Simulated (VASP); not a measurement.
# CsBr (Pm-3m) in VASP: notebook

The runs below take CsBr through single point, with r2SCAN.

Everything below comes from runs of VASP 6.6.1. Logs are shortened: lines on timing, memory, paths and dates and some standing lists are left out, and cuts for length are marked.

## Step 1: The cell of the first run

The structure is cubic, space group Pm-3m (No. 221). The conventional cell has a = 4.237 Å, b = 4.237 Å, c = 4.237 Å, α = 90.00°, β = 90.00°, γ = 90.00°. Within 4.8 Å of Cs (site symmetry m-3m) lie 8 Br at 3.67 Å and 6 Cs at 4.24 Å. Br (site symmetry m-3m) has 8 Cs at 3.67 Å and 6 Br at 4.24 Å within 4.8 Å.

## Step 2: Single point, r2SCAN

Input file POSCAR:

```
CsBr
1.0
    4.2373194383      0.0000000000      0.0000000000
    0.0000000000      4.2373194383      0.0000000000
    0.0000000000      0.0000000000      4.2373194383
Cs Br
1 1
Direct
    0.0000000000      0.0000000000      0.0000000000
    0.5000000000      0.5000000000      0.5000000000
```

Input file INCAR.step1:

```
SYSTEM = CsBr
PREC     = Accurate       ! precision mode
ENCUT    = 550            ! plane-wave cutoff, eV
ISMEAR   = -1             ! smearing method
SIGMA    = 0.05           ! smearing width, eV
LREAL    = .False.        ! projectors in reciprocal space
LASPH    = .True.         ! aspherical terms in the spheres
NELM     = 120            ! most SCF steps
NBANDS   = 15             ! bands
GGA      = PE             ! functional
ALGO     = Normal         ! electronic algorithm
EDIFF    = 1E-5           ! SCF threshold, eV
LWAVE    = .True.         ! write WAVECAR
LCHARG   = .False.        ! write CHGCAR
GGA_COMPAT= .False.
```

Input file INCAR.step2:

```
SYSTEM = CsBr
PREC     = Accurate       ! precision mode
ENCUT    = 550            ! plane-wave cutoff, eV
EDIFF    = 1E-6           ! SCF threshold, eV
ISMEAR   = -1             ! smearing method
SIGMA    = 0.05           ! smearing width, eV
LREAL    = .False.        ! projectors in reciprocal space
LASPH    = .True.         ! aspherical terms in the spheres
NELM     = 120            ! most SCF steps
ALGO     = Normal         ! electronic algorithm
ISIF     = 2              ! what is computed and relaxed
LWAVE    = .False.        ! write WAVECAR
LCHARG   = .False.        ! write CHGCAR
METAGGA  = R2SCAN         ! meta-GGA
LMIXTAU  = .True.       
NBANDS   = 15             ! bands
ISTART   = 1            
GGA_COMPAT= .False.
```

Input file KPOINTS:

```
Automatic mesh
0
Gamma
  6 6 6
  0 0 0
```

Potentials or basis: VASP PAW PBE potentials, release 64 (Cs_sv, Br).

On the command line:

```sh
$ cat potpaw_PBE.64/Cs_sv/POTCAR potpaw_PBE.64/Br/POTCAR > POTCAR
$ cp INCAR.step1 INCAR
$ mpirun -np 1 vasp_std > vasp.out
$ cp INCAR.step2 INCAR
$ mpirun -np 1 vasp_std > vasp.out
```

OUTCAR:

```text
SYSTEM = CsBr
   PREC = Accurate
   ENCUT = 550
   EDIFF = 1E-6
   ISMEAR = -1
   LREAL = .False.
   LASPH = .True.
   NELM = 120
   ISIF = 2
   METAGGA = R2SCAN
   ISTART = 1

 ion  position               nearest neighbor table
   1  0.000  0.000  0.000-
   2  0.500  0.500  0.500-

  LATTYP: Found a simple cubic cell.
 ALAT       =     4.2373194383

  Lattice vectors:

 A1 = (   4.2373194383,   0.0000000000,   0.0000000000)
 A2 = (   0.0000000000,   4.2373194383,   0.0000000000)
 A3 = (   0.0000000000,   0.0000000000,   4.2373194383)

Analysis of symmetry for initial positions (statically):
=====================================================================
 Subroutine PRICEL returns:
 Original cell was already a primitive cell.

 Routine SETGRP: Setting up the symmetry group for a
 simple cubic supercell.

 Subroutine GETGRP returns: Found 48 space group operations
 (whereof 48 operations were pure point group operations)
 out of a pool of 48 trial point group operations.

The static configuration has the point symmetry O_h .

Analysis of symmetry for dynamics (positions and initial velocities):
=====================================================================
 Subroutine PRICEL returns:
 Original cell was already a primitive cell.

 Routine SETGRP: Setting up the symmetry group for a
 simple cubic supercell.

 Subroutine GETGRP returns: Found 48 space group operations
 (whereof 48 operations were pure point group operations)
 out of a pool of 48 trial point group operations.

The dynamic configuration has the point symmetry O_h .

 Subroutine INISYM returns: Found 48 space group operations
 (whereof 48 operations are pure point group operations),
 and found     1 'primitive' translations

----------------------------------------------------------------------------------------

                                     Primitive cell

  volume of cell :      76.0805

  direct lattice vectors                    reciprocal lattice vectors
     4.237319438  0.000000000  0.000000000     0.235998257  0.000000000  0.000000000
     0.000000000  4.237319438  0.000000000     0.000000000  0.235998257  0.000000000
     0.000000000  0.000000000  4.237319438     0.000000000  0.000000000  0.235998257

  length of vectors
     4.237319438  4.237319438  4.237319438     0.235998257  0.235998257  0.235998257

  position of ions in fractional coordinates (direct lattice)
     0.000000000  0.000000000  0.000000000
     0.500000000  0.500000000  0.500000000

  ion indices of the primitive-cell ions
   primitive index   ion index
                 1           1
                 2           2

----------------------------------------------------------------------------------------

 KPOINTS: Automatic mesh

Automatic generation of k-mesh.
 Grid dimensions read from file:
 generate k-points for:    6    6    6

 Generating k-lattice:

  Cartesian coordinates                     Fractional coordinates (reciprocal lattice)
     0.039333043  0.000000000  0.000000000     0.166666667  0.000000000  0.000000000
     0.000000000  0.039333043  0.000000000     0.000000000  0.166666667  0.000000000
     0.000000000  0.000000000  0.039333043     0.000000000  0.000000000  0.166666667

  Length of vectors
     0.039333043  0.039333043  0.039333043

  Shift w.r.t. Gamma in fractional coordinates (k-lattice)
     0.000000000  0.000000000  0.000000000

 Subroutine IBZKPT returns following result:
 ===========================================

 Found     20 irreducible k-points:

 Following reciprocal coordinates:
            Coordinates               Weight
  0.000000  0.000000  0.000000      1.000000
  0.166667  0.000000  0.000000      6.000000
  0.333333  0.000000  0.000000      6.000000
  0.500000  0.000000  0.000000      3.000000
  0.166667  0.166667  0.000000     12.000000
  0.333333  0.166667  0.000000     24.000000
[... 12 lines left out ...]
  0.500000  0.500000  0.333333      6.000000
  0.500000  0.500000  0.500000      1.000000
   k-points           NKPTS =     20   k-points in BZ     NKDIM =     20   number of bands    NBANDS=     15
   number of dos      NEDOS =    301   number of ions     NIONS =      2
   total plane-waves  NPLWV =  32768
   dimension x,y,z NGX =    32 NGY =   32 NGZ =   32
   dimension x,y,z NGXF=    64 NGYF=   64 NGZF=   64
   ions per type =               1   1
   NGX,Y,Z   is equivalent  to a cutoff of  12.55, 12.55, 12.55 a.u.
   NGXF,Y,Z  is equivalent  to a cutoff of  25.11, 25.11, 25.11 a.u.
 SYSTEM =  CsBr
   PREC   = accura    normal or accurate (medium, high low for compatibility)
   ISTART =      1    job   : 0-new  1-cont  2-samecut
   ICHARG =      0    charge: 1-file 2-atom 10-const
   ISPIN  =      1    spin polarized calculation?
   LNONCOLLINEAR =      F non collinear calculations
   LSORBIT =      F    spin-orbit coupling
   LASPH  =      T    aspherical Exc in radial PAW
   ENCUT  =  550.0 eV  40.42 Ry    6.36 a.u.   8.10  8.10  8.10*2*pi/ulx,y,z
   NELM   =    120;   NELMIN=  2; NELMDL=  0     # of ELM steps
   EDIFF  = 0.1E-05   stopping-criterion for ELM
   LREAL  =      F    real-space projection
[... 7 lines left out ...]
   TEBEG  =    0.0;   TEEND  =   0.0 temperature during run
   PSTRESS=    0.0 pullay stress
   NELECT =      16.0000    total number of electrons
   NUPDOWN=      -1.0000    fix difference up-down
   EMIN   =  10.00;   EMAX   =-10.00  energy-range for DOS
   EFERMI =   0.00;   METHOD = LEGACY
   ISMEAR =    -1;   SIGMA  =   0.05  broadening in eV -4-tet -1-fermi 0-gaus
   EFERMI_NEDOS =   21; number of points for ismear=-14 and -15
   IALGO  =     38    algorithm
   IMIX   =      4    mixing-type and parameters
     AMIX     =   0.40;   BMIX     =  1.00
     AMIX_MAG =   1.60;   BMIX_MAG =  1.00
  volume/ion in A,a.u.               =      38.04       256.71
  Fermi-wavevector in a.u.,A,eV,Ry     =   0.973547  1.839737 12.895519  0.947794
  Thomas-Fermi vector in A             =   2.103935
   LORBIT       =      0    0 simple, 1 ext, 2 COOP (PROOUT), +10 PAW based schemes
   METAGGA = R2SCAN    functional components
   LHFCALC =     F    Hartree Fock is set to
   AEXX    =    0.0000 exact exchange contribution
   IVDW    =     0    specifies the selected vdW correction
   LEPSILON=     F    determine dielectric tensor
   LRPA    =     F    only Hartree local field effects (RPA)
 non-spin polarized calculation
  energy-cutoff  :      550.00
  volume of cell :       76.08
 maximum number of plane-waves:      2272
   NGX = 17   NGY = 17   NGZ = 17

 number of electron      15.9999996 magnetization

 Free energy of the ion-electron system (eV)
  ---------------------------------------------------
  ext. energy  EPLUGINS =         0.00000000
  ---------------------------------------------------
  free energy    TOTEN  =       -42.30844082 eV

  energy without entropy =      -42.30844082  energy(sigma->0) =      -42.30844082

 E-fermi :   0.6129     XC(G=0):  -8.6231

 val. band max:       -0.4721350281   @ k =   0.0000   0.0000   0.0000
 cond. band min:       4.8807375774   @ k =   0.0000   0.0000   0.0000
 fundamental gap:      5.3528726055
 Fermi energy:         0.6128927630

 k-point     1 :       0.0000    0.0000    0.0000
  band No.  band energies     occupation
      1     -20.7442      2.00000
      2     -13.3263      2.00000
      3      -6.9448      2.00000
      4      -6.9448      2.00000
      5      -6.9448      2.00000
      6      -0.4721      2.00000
      7      -0.4721      2.00000
      8      -0.4721      2.00000
      9       4.8807      0.00000
     10       4.8807      0.00000
     11       4.9633      0.00000
     12       9.4479      0.00000
     13       9.4479      0.00000
     14       9.4479      0.00000
     15      12.4095      0.00000

 k-point     2 :       0.1667    0.0000    0.0000
  band No.  band energies     occupation
      1     -20.7277      2.00000
      2     -13.3330      2.00000
      3      -7.0555      2.00000
      4      -6.9147      2.00000
      5      -6.9147      2.00000
      6      -0.8919      2.00000
      7      -0.5305      2.00000
      8      -0.5305      2.00000
      9       5.0698      0.00000
     10       5.5403      0.00000
     11       5.6362      0.00000
     12       9.2982      0.00000
     13       9.2982      0.00000
     14       9.6015      0.00000
     15      10.9862      0.00000

 k-point     3 :       0.3333    0.0000    0.0000
  band No.  band energies     occupation
      1     -20.6943      2.00000
      2     -13.3488      2.00000
      3      -7.2534      2.00000
      4      -6.8528      2.00000
      5      -6.8528      2.00000
      6      -1.5690      2.00000
      7      -0.6513      2.00000
      8      -0.6513      2.00000
      9       5.5716      0.00000
     10       6.9218      0.00000
     11       7.1645      0.00000
     12       9.1904      0.00000
     13       9.1904      0.00000
     14       9.2707      0.00000
     15       9.9818      0.00000

 k-point     4 :       0.5000    0.0000    0.0000
  band No.  band energies     occupation
      1     -20.6774      2.00000
      2     -13.3579      2.00000
      3      -7.3418      2.00000
      4      -6.8209      2.00000
      5      -6.8209      2.00000
      6      -1.8582      2.00000
      7      -0.7137      2.00000
      8      -0.7137      2.00000
      9       5.9608      0.00000
     10       7.6594      0.00000
     11       8.2441      0.00000
     12       8.4574      0.00000
     13       9.2411      0.00000
     14       9.2411      0.00000
     15      10.2354      0.00000
[... 235 lines left out ...]
 k-point    18 :       0.5000    0.3333    0.3333
  band No.  band energies     occupation
      1     -20.5963      2.00000
      2     -13.1747      2.00000
      3      -7.4664      2.00000
      4      -7.3202      2.00000
      5      -7.2552      2.00000
      6      -1.5213      2.00000
      7      -1.4874      2.00000
      8      -1.1996      2.00000
      9       7.2435      0.00000
     10       7.4598      0.00000
     11       8.1744      0.00000
     12       8.4964      0.00000
     13       9.3007      0.00000
     14      10.1661      0.00000
     15      12.0070      0.00000

 k-point    19 :       0.5000    0.5000    0.3333
  band No.  band energies     occupation
      1     -20.5829      2.00000
      2     -13.1478      2.00000
      3      -7.4446      2.00000
      4      -7.4446      2.00000
      5      -7.2384      2.00000
      6      -1.5806      2.00000
      7      -1.5806      2.00000
      8      -1.4846      2.00000
      9       7.8890      0.00000
     10       7.9830      0.00000
     11       8.1352      0.00000
     12       8.1352      0.00000
     13      10.3835      0.00000
     14      10.3835      0.00000
     15      11.6758      0.00000

 k-point    20 :       0.5000    0.5000    0.5000
  band No.  band energies     occupation
      1     -20.5698      2.00000
      2     -13.1244      2.00000
      3      -7.3874      2.00000
      4      -7.3874      2.00000
      5      -7.3874      2.00000
      6      -1.7471      2.00000
      7      -1.7471      2.00000
      8      -1.7471      2.00000
      9       8.6930      0.00000
     10       8.6930      0.00000
     11       8.6930      0.00000
     12       9.6065      0.00000
     13       9.6065      0.00000
     14       9.6065      0.00000
     15      11.7304      0.00000

------------------------ aborting loop because EDIFF is reached ----------------------------------------

  FORCE on cell =-STRESS in cart. coord.  units (eV):
  Direction    XX          YY          ZZ          XY          YZ          ZX
  --------------------------------------------------------------------------------------
  -------------------------------------------------------------------------------------
  Total        0.5483492      0.5483492      0.5483492      0.0000000      0.0000000     -0.0000000
  in kB       11.5476649     11.5476649     11.5476649      0.0000000      0.0000000     -0.0000000
  external PRESSURE =      11.5476649 kB  Pullay stress =       0.0000000 kB

 VOLUME and BASIS-vectors are now :
 -----------------------------------------------------------------------------
  energy-cutoff  :      550.00
  volume of cell :       76.08
      direct lattice vectors                 reciprocal lattice vectors
     4.237319438  0.000000000  0.000000000     0.235998257  0.000000000  0.000000000
     0.000000000  4.237319438  0.000000000     0.000000000  0.235998257  0.000000000
     0.000000000  0.000000000  4.237319438     0.000000000  0.000000000  0.235998257

 POSITION                                       TOTAL-FORCE (eV/Angst)
 -----------------------------------------------------------------------------------
      0.00000      0.00000      0.00000         0.000000      0.000000      0.000000
      2.11866      2.11866      2.11866         0.000000      0.000000      0.000000
 -----------------------------------------------------------------------------------
    total drift:                                0.000000      0.000000     -0.000000

  FREE ENERGIE OF THE ION-ELECTRON SYSTEM (eV)
  ---------------------------------------------------
  free  energy   TOTEN  =       -42.3084408207 eV

  energy  without entropy=      -42.3084408207  energy(sigma->0) =      -42.30844082
```

It took 42 s on 1 thread of Intel Xeon Platinum 8375C at 2.90GHz (Ice Lake), shared host; peak memory 0.19 GiB.

What came out:

```yaml
Free_energy: -42.3084 eV
Pressure: 1.2 GPa
Band_gap_on_the_k_mesh: 5.35 eV
```

Levels at points of the mesh, in eV from the valence-band top:
| k point | band 6 | band 7 | band 8 | band 9 | band 10 | band 11 |
| --- | --- | --- | --- | --- | --- | --- |
| (0.00, 0.00, 0.00) | 0.00 | 0.00 | 0.00 | 5.35 | 5.35 | 5.44 |
| (0.50, 0.00, 0.00) | -1.39 | -0.24 | -0.24 | 6.43 | 8.13 | 8.72 |
| (0.50, 0.50, 0.00) | -0.60 | -0.60 | -0.02 | 5.87 | 6.15 | 7.89 |
| (0.50, 0.50, 0.50) | -1.28 | -1.28 | -1.28 | 9.17 | 9.17 | 9.17 |

Caveat: the PAW data sets were made with another functional, which shifts forces and pressure a little; spin-orbit coupling is left out, which moves the levels of the heavy elements.

(Continued in part 2 of 2.)
